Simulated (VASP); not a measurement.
# MgC8 in VASP: single point with PBE+D3(BJ)

Aim: the single point of MgC8 with PBE+D3(BJ).

Everything below comes from runs of VASP 6.6.1. Logs are shortened: lines on timing, memory, paths and dates and some standing lists are left out, and cuts for length are marked.

### Step 1. The cell of the first run

The cell holds a slab with vacuum, 9 atoms: a = 4.931 Å, b = 4.931 Å, c = 17.000 Å, α = 90.00°, β = 90.00°, γ = 120.00°.

### Step 2. Single point, PBE+D3(BJ)

Contents of INCAR:

```
PREC     = Accurate       # precision mode
ENCUT    = 520            # plane-wave cutoff, eV
EDIFF    = 1E-6           # SCF threshold, eV
ISMEAR   = 0              # smearing method
SIGMA    = 0.1            # smearing width, eV
LREAL    = False          # projectors in reciprocal space
LASPH    = True           # aspherical terms in the spheres
NELM     = 120            # most SCF steps
ALGO     = Normal         # electronic algorithm
ISIF     = 2              # what is computed and relaxed
LWAVE    = False          # write WAVECAR
LCHARG   = False          # write CHGCAR
LDIPOL   = True         
IDIPOL   = 3            
DIPOL    = 0.5 0.5 0.256
GGA      = PE             # functional
IVDW     = 12             # dispersion correction
NBANDS   = 27             # bands
GGA_COMPAT= False        
NELMDL   = -8
```

Contents of KPOINTS:

```
Automatic mesh
0
Gamma
  6 6 1
```

Contents of POSCAR:

```
MgC8
1.0
    4.9314011428      0.0000000001      0.0000000000
   -2.4657005715      4.2707186659      0.0000000000
    0.0000000000      0.0000000000     17.0000000000
C Mg
8 1
Direct
    0.1666666667      0.3333333333      0.2352941176
    0.1666666667      0.8333333333      0.2352941176
    0.6666666667      0.3333333333      0.2352941176
    0.6666666667      0.8333333333      0.2352941176
    0.3333333333      0.1666666667      0.2352941176
    0.3333333333      0.6666666667      0.2352941176
    0.8333333333      0.1666666667      0.2352941176
    0.8333333333      0.6666666667      0.2352941176
    0.1666666667      0.3333333333      0.4252941176
```

Potentials or basis: VASP PAW PBE potentials, release 64 (C, Mg).

Started as:

```console
$ cat potpaw_PBE.64/C/POTCAR potpaw_PBE.64/Mg/POTCAR > POTCAR
$ mpirun -np 1 vasp_std > vasp.out
```

OUTCAR:

```text
PREC = Accurate
   ENCUT = 520
   EDIFF = 1E-6
   ISMEAR = 0
   LREAL = False
   LASPH = True
   NELM = 120
   ISIF = 2
   GGA = PE
   IVDW = 12
   NELMDL = -8
 IVDW          = 12

 ion  position               nearest neighbor table
   1  0.167  0.333  0.235-   5 1.42   7 1.42   6 1.42
   2  0.167  0.833  0.235-   6 1.42   8 1.42   5 1.42
   3  0.667  0.333  0.235-   7 1.42   5 1.42   8 1.42
   4  0.667  0.833  0.235-   8 1.42   6 1.42   7 1.42
   5  0.333  0.167  0.235-   1 1.42   3 1.42   2 1.42
   6  0.333  0.667  0.235-   2 1.42   4 1.42   1 1.42
   7  0.833  0.167  0.235-   3 1.42   1 1.42   4 1.42
   8  0.833  0.667  0.235-   4 1.42   2 1.42   3 1.42
   9  0.167  0.333  0.425-

  LATTYP: Found a hexagonal cell.
 ALAT       =     4.9314011428
 C/A-ratio  =     3.4472961148

  Lattice vectors:

 A1 = (   4.9314011428,   0.0000000001,   0.0000000000)
 A2 = (  -2.4657005715,   4.2707186659,   0.0000000000)
 A3 = (   0.0000000000,   0.0000000000,  17.0000000000)

Analysis of symmetry for initial positions (statically):
=====================================================================
 Subroutine PRICEL returns:
 Original cell was already a primitive cell.

 Routine SETGRP: Setting up the symmetry group for a
 hexagonal supercell.

 Subroutine GETGRP returns: Found  6 space group operations
 (whereof  2 operations were pure point group operations)
 out of a pool of 24 trial point group operations.

The static configuration has the point symmetry C_1h.
 The point group associated with its full space group is C_3v.

Analysis of symmetry for dynamics (positions and initial velocities):
=====================================================================
 Subroutine PRICEL returns:
 Original cell was already a primitive cell.

 Routine SETGRP: Setting up the symmetry group for a
 hexagonal supercell.

 Subroutine GETGRP returns: Found  6 space group operations
 (whereof  2 operations were pure point group operations)
 out of a pool of 24 trial point group operations.

The dynamic configuration has the point symmetry C_1h.
 The point group associated with its full space group is C_3v.

 Subroutine INISYM returns: Found  6 space group operations
 (whereof  2 operations are pure point group operations),
 and found     1 'primitive' translations

----------------------------------------------------------------------------------------

                                     Primitive cell

  volume of cell :     358.0307

  direct lattice vectors                    reciprocal lattice vectors
     4.931401143  0.000000000  0.000000000     0.202782124  0.117076314  0.000000000
    -2.465700572  4.270718666  0.000000000    -0.000000000  0.234152628  0.000000000
     0.000000000  0.000000000 17.000000000     0.000000000  0.000000000  0.058823529

  length of vectors
     4.931401143  4.931401143 17.000000000     0.234152628  0.234152628  0.058823529

  position of ions in fractional coordinates (direct lattice)
     0.166666667  0.333333333  0.235294118
     0.166666667  0.833333333  0.235294118
     0.666666667  0.333333333  0.235294118
     0.666666667  0.833333333  0.235294118
     0.333333333  0.166666667  0.235294118
     0.333333333  0.666666667  0.235294118
     0.833333333  0.166666667  0.235294118
     0.833333333  0.666666667  0.235294118
     0.166666667  0.333333333  0.425294118

  ion indices of the primitive-cell ions
   primitive index   ion index
                 1           1
                 2           2
                 3           3
                 4           4
                 5           5
                 6           6
                 7           7
                 8           8
                 9           9

----------------------------------------------------------------------------------------

 KPOINTS: Automatic mesh

Automatic generation of k-mesh.
 Grid dimensions read from file:
 generate k-points for:    6    6    1

 Generating k-lattice:

  Cartesian coordinates                     Fractional coordinates (reciprocal lattice)
     0.033797021  0.019512719  0.000000000     0.166666667  0.000000000  0.000000000
    -0.000000000  0.039025438  0.000000000    -0.000000000  0.166666667  0.000000000
     0.000000000  0.000000000  0.058823529     0.000000000  0.000000000  1.000000000

  Length of vectors
     0.039025438  0.039025438  0.058823529

  Shift w.r.t. Gamma in fractional coordinates (k-lattice)
     0.000000000  0.000000000  0.000000000

 Subroutine IBZKPT returns following result:
 ===========================================

 Found      7 irreducible k-points:

 Following reciprocal coordinates:
            Coordinates               Weight
  0.000000  0.000000  0.000000      1.000000
  0.166667  0.000000  0.000000      6.000000
  0.333333 -0.000000  0.000000      6.000000
  0.500000  0.000000  0.000000      3.000000
  0.166667  0.166667  0.000000      6.000000
  0.333333  0.166667  0.000000     12.000000
  0.333333  0.333333  0.000000      2.000000
   k-points           NKPTS =      7   k-points in BZ     NKDIM =      7   number of bands    NBANDS=     27
   number of dos      NEDOS =    301   number of ions     NIONS =      9
   total plane-waves  NPLWV = 201600
   dimension x,y,z NGX =    40 NGY =   40 NGZ =  126
   dimension x,y,z NGXF=    80 NGYF=   80 NGZF=  252
   ions per type =               8   1
   NGX,Y,Z   is equivalent  to a cutoff of  13.48, 13.48, 12.32 a.u.
   NGXF,Y,Z  is equivalent  to a cutoff of  26.97, 26.97, 24.64 a.u.
 SYSTEM =  unknown system
   PREC   = accura    normal or accurate (medium, high low for compatibility)
   ISTART =      0    job   : 0-new  1-cont  2-samecut
   ICHARG =      2    charge: 1-file 2-atom 10-const
   ISPIN  =      1    spin polarized calculation?
   LNONCOLLINEAR =      F non collinear calculations
   LSORBIT =      F    spin-orbit coupling
   LASPH  =      T    aspherical Exc in radial PAW
   ENCUT  =  520.0 eV  38.22 Ry    6.18 a.u.   9.17  9.17 31.61*2*pi/ulx,y,z
   NELM   =    120;   NELMIN=  2; NELMDL= -8     # of ELM steps
   EDIFF  = 0.1E-05   stopping-criterion for ELM
   LREAL  =      F    real-space projection
   EDIFFG = 0.1E-04   stopping-criterion for IOM
   NSW    =      0    number of steps for IOM
   IBRION =     -1    ionic relax: 0-MD 1-quasi-New 2-CG
   NFREE  =      0    steps in history (QN), initial steepest desc. (CG)
   ISIF   =      2    stress and relaxation
   ISYM   =      2    0-nonsym 1-usesym 2-fastsym
   POTIM  = 0.5000    time-step for ionic-motion
   TEBEG  =    0.0;   TEEND  =   0.0 temperature during run
   PSTRESS=    0.0 pullay stress
   NELECT =      34.0000    total number of electrons
   NUPDOWN=      -1.0000    fix difference up-down
   EMIN   =  10.00;   EMAX   =-10.00  energy-range for DOS
   EFERMI =   0.00;   METHOD = LEGACY
   ISMEAR =     0;   SIGMA  =   0.10  broadening in eV -4-tet -1-fermi 0-gaus
   EFERMI_NEDOS =   21; number of points for ismear=-14 and -15
   IALGO  =     38    algorithm
   IMIX   =      4    mixing-type and parameters
     AMIX     =   0.40;   BMIX     =  1.00
     AMIX_MAG =   1.60;   BMIX_MAG =  1.00
  volume/ion in A,a.u.               =      39.78       268.46
  Fermi-wavevector in a.u.,A,eV,Ry     =   0.746898  1.411432  7.590092  0.557856
  Thomas-Fermi vector in A             =   1.842826
   LORBIT       =      0    0 simple, 1 ext, 2 COOP (PROOUT), +10 PAW based schemes
   GGA     = PE    functional components
   LHFCALC =     F    Hartree Fock is set to
   AEXX    =    0.0000 exact exchange contribution
   IVDW    =    12    specifies the selected vdW correction
   LEPSILON=     F    determine dielectric tensor
   LRPA    =     F    only Hartree local field effects (RPA)
 non-spin polarized calculation
 Gauss-broadening in eV      SIGMA  =   0.10
  energy-cutoff  :      520.00
  volume of cell :      358.03
 maximum number of plane-waves:      9678
 NGX is ok and might be reduce to    40
   NGX = 19   NGY = 19   NGZ = 63

 dipolmoment           0.000000      0.000000     -0.006090 electrons x Angstroem

 number of electron      33.9999997 magnetization

 dipolmoment           0.000000      0.000000      0.007426 electrons x Angstroem

 Free energy of the ion-electron system (eV)
  ---------------------------------------------------
  ext. energy  EPLUGINS =         0.00000000
  ---------------------------------------------------
  free energy    TOTEN  =       -73.87802122 eV

  energy without entropy =      -73.87582639  energy(sigma->0) =      -73.87692381

 E-fermi :  -1.9580     XC(G=0):  -3.6036

 val. band max:       -2.0924598957   @ k =   0.3333   0.3333   0.0000
 cond. band min:      -1.8489309453   @ k =   0.3333   0.3333   0.0000
 fundamental gap:      0.2435289504
 Fermi energy:        -1.9580083719

 k-point     1 :       0.0000    0.0000    0.0000
  band No.  band energies     occupation
      1     -21.5798      2.00000
      2     -16.3492      2.00000
      3     -16.3261      2.00000
      4     -16.3261      2.00000
      5     -15.2942      2.00000
      6     -15.2942      2.00000
[... 19 lines left out ...]
     26       3.4040      0.00000
     27       5.1365      0.00000

 k-point     2 :       0.1667    0.0000    0.0000
  band No.  band energies     occupation
      1     -21.4157      2.00000
      2     -17.5962      2.00000
      3     -16.7338      2.00000
      4     -16.7238      2.00000
      5     -14.6283      2.00000
      6     -14.6282      2.00000
[... 142 lines left out ...]
 k-point     7 :       0.3333    0.3333    0.0000
  band No.  band energies     occupation
      1     -19.6553      2.00000
      2     -19.6193      2.00000
      3     -19.6191      2.00000
      4     -14.6522      2.00000
      5     -14.6500      2.00000
      6     -12.6109      2.00000
[... 19 lines left out ...]
     26       4.3109      0.00000
     27       4.3241      0.00000

------------------------ aborting loop because EDIFF is reached ----------------------------------------

 vacuum level on the upper side and lower side of the slab       (xc-potential included)        -0.315        -0.257

 Edisp (eV)   -1.08948

 E8    (eV) :    -0.3684

  FORCE on cell =-STRESS in cart. coord.  units (eV):
  Direction    XX          YY          ZZ          XY          YZ          ZX
  --------------------------------------------------------------------------------------
  -------------------------------------------------------------------------------------
  Total      -0.14295    -0.14295    -0.03315     0.00000     0.00000    -0.00000
  in kB      -0.63969    -0.63969    -0.14833     0.00000     0.00000    -0.00000
  external pressure =       -0.48 kB  Pullay stress =        0.00 kB

 VOLUME and BASIS-vectors are now :
 -----------------------------------------------------------------------------
  energy-cutoff  :      520.00
  volume of cell :      358.03
      direct lattice vectors                 reciprocal lattice vectors
     4.931401143  0.000000000  0.000000000     0.202782124  0.117076314  0.000000000
    -2.465700572  4.270718666  0.000000000    -0.000000000  0.234152628  0.000000000
     0.000000000  0.000000000 17.000000000     0.000000000  0.000000000  0.058823529

 POSITION                                       TOTAL-FORCE (eV/Angst)
 -----------------------------------------------------------------------------------
      0.00000      1.42357      4.00000         0.000000     -0.000000      0.017022
     -1.23285      3.55893      4.00000         0.002312      0.001335      0.000269
      2.46570      1.42357      4.00000         0.000000     -0.002670      0.000269
      1.23285      3.55893      4.00000        -0.002312      0.001335      0.000269
      1.23285      0.71179      4.00000         0.085416     -0.049315     -0.023513
     -0.00000      2.84715      4.00000        -0.000000      0.098630     -0.023513
      3.69855      0.71179      4.00000        -0.085416     -0.049315     -0.023513
      2.46570      2.84715      4.00000         0.000000     -0.000000      0.045586
      0.00000      1.42357      7.23000         0.000000     -0.000000      0.007124
 -----------------------------------------------------------------------------------
    total drift:                                0.000000      0.000000     -0.000568

  FREE ENERGIE OF THE ION-ELECTRON SYSTEM (eV)
  ---------------------------------------------------
  free  energy   TOTEN  =       -74.9675042770 eV

  energy  without entropy=      -74.9653094534  energy(sigma->0) =      -74.96640687

 vacuum level on the upper side and lower side of the slab         1.974         2.026
```

It took 3.7 min on 1 thread of Intel Xeon 8481C, shared host; peak memory 0.49 GiB.

Results:

```
Free energy                : -74.9675 eV
Largest force              : 0.101 eV/Å
Band gap on the k mesh     : 0.24 eV
Dispersion energy per atom : -0.121 eV
```

Forces in eV/Å, atoms in the order of the input:
```
C    0.000  0.000  0.017
C    0.002  0.001  0.000
C    0.000 -0.003  0.000
C   -0.002  0.001  0.000
C    0.085 -0.049 -0.024
C    0.000  0.099 -0.024
C   -0.085 -0.049 -0.024
C    0.000  0.000  0.046
Mg   0.000  0.000  0.007
```

Levels at points of the mesh, in eV from the valence-band top:
```csv
k point,band 14,band 15,band 16,band 17,band 18,band 19,band 20,band 21
"(0.00, 0.00, 0.00)",-2.43,-2.35,-2.35,-1.23,1.62,1.62,1.63,2.52
"(0.50, 0.00, 0.00)",-5.00,-2.78,-2.74,-0.02,1.72,2.81,2.82,3.77
```
